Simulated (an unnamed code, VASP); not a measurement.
One calculation of Si4Hg, two programs

```
Si Hg
1.0
     1.95718   -3.34871    0.00000
     1.95718    3.34871    0.00000
     0.00000    0.00000    6.92932
Si Hg
4 1
Cartesian
  0.9786 1.6744 5.6034
  0.9786 -1.6744 1.3259
  0.9786 1.6744 1.3259
  0.9786 -1.6744 5.6034
  1.9572 0.0000 3.4647
```

Alike in both runs: task single point; functional PBE; k mesh 6 × 6 × 4; occupations gaussian, width 0.1 eV; no spin polarisation.

```csv
,VASP,unnamed code
version,VASP 6.6.1,unnamed code
potentials or method,"VASP PAW PBE potentials, release 64 (Si, Hg)","scalar-relativistic, plane waves, PAW"
plane-wave cutoff (eV),500,420
valence electrons in the cell,28,36
```

The unnamed code gave:

* gap on the k mesh at the Fermi level (eV): none
* rms of the force components (eV/Å): 0.213

**Question.** Estimate VASP's values.

**Answer.** gap on the k mesh at the Fermi level (eV): none; rms of the force components (eV/Å): 0.225.

Atom by atom the forces differ by 0.011 eV/Å (rms over components). A gap of «none» marks a metal or a gap that the smearing closes. VASP's potentials hold 28 valence electrons a cell and the unnamed code's 36, so a difference there can come from the potentials and not from the codes.

Spin-orbit coupling is off throughout.

How long it took:

|  | VASP | unnamed code |
| --- | --- | --- |
| wall time | not given | 4.4 s |
| run on | 1 core | 1 thread |
| processor | Intel Xeon Platinum 8488C (Sapphire Rapids) | Arm Neoverse V1 |
| launch command | `mpirun -np 1 vasp_std > vasp.out` | `dft run input.yaml --threads 1 --pin off --max-ram 2560MiB --backend cpu --events-out ev --progress --plain --runs-dir out` |

Each run was timed once on a shared host, so it is rough. A run may also have computed things that aren't shown. The unnamed code was a development build.
